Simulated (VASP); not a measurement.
## Rb: relaxation of cell and atoms with PBEsol

Rb:

```
CELL_PARAMETERS angstrom
3.97544 0.00000 0.00000
0.00000 3.97544 0.00000
0.00000 0.00000 3.97544
ATOMIC_POSITIONS crystal
Rb 0.00000 0.00000 0.00000
```

This isn't the form of Rb at room conditions, which is bcc.

* Program: VASP 6.6.1
* Task: relaxation of cell and atoms
* Functional: PBEsol
* Potentials or basis: VASP PAW PBE potentials, release 64 (Rb_sv)
* Cutoff: 600 eV
* k mesh: 10 × 10 × 10
* Occupations: fermi-dirac, width 0.05 eV
* Spin: no spin polarisation
* Target pressure: 2 GPa
* Dipole correction: no
* Further INCAR settings: ALGO = Normal; EDIFF = 1e-06; IBRION = 2; EDIFFG = -0.005; NSW = 60; ISIF = 3

The relaxed volume is 62.35 Å³/atom. The relaxed cell is a = 3.965 Å, b = 3.965 Å, c = 3.965 Å, α = 90.00°, β = 90.00°, γ = 90.00° and the space group after relaxing (to 0.1 Å) is Pm-3m (No. 221). The energy change on relaxing (the run minimises the enthalpy) is +5.9 meV/atom, the ionic steps are 3 and the pressure after relaxing is 2.0 GPa. The band gap on the k mesh is zero (an odd number of electrons rules out a gap without spin polarisation).

Step by step:
| step | energy change (eV) | largest force (eV/Å) | pressure (GPa) | volume (Å³) |
| --- | --- | --- | --- | --- |
| 1 | 0.0000 | 0.0000 | 1.94 | 62.83 |
| 2 | 0.0026 | 0.0000 | 1.97 | 62.61 |
| 3 | 0.0059 | 0.0000 | 2.00 | 62.35 |

Final structure:
```
Rb
1.0
     3.96534    0.00000    0.00000
     0.00000    3.96534    0.00000
     0.00000    0.00000    3.96534
Rb
1
Direct
  0.00000 0.00000 0.00000
```

Levels at points of the mesh, in eV from the Fermi level:
```csv
k point,band 1,band 2,band 3,band 4,band 5,band 6,band 7,band 8
"(0.00, 0.00, 0.00)",-29.04,-12.94,-12.94,-12.94,-2.53,2.15,2.15,7.14
"(0.50, 0.00, 0.00)",-29.01,-13.41,-12.90,-12.90,-0.16,0.49,2.92,4.61
"(0.50, 0.50, 0.00)",-28.98,-13.34,-13.34,-12.86,0.21,2.13,3.10,3.10
"(0.50, 0.50, 0.50)",-28.95,-13.27,-13.27,-13.27,1.52,1.52,1.52,4.08
```

Run time: 17 s on 1 thread of Intel(R) Xeon(R) 6975P-C (Granite Rapids), with other jobs on the host, peak memory 0.2 GiB.

Caveat: the cell is relaxed towards a set pressure, so the run minimises the enthalpy, not the energy; the PAW data sets were made with another functional, which shifts forces and pressure a little.
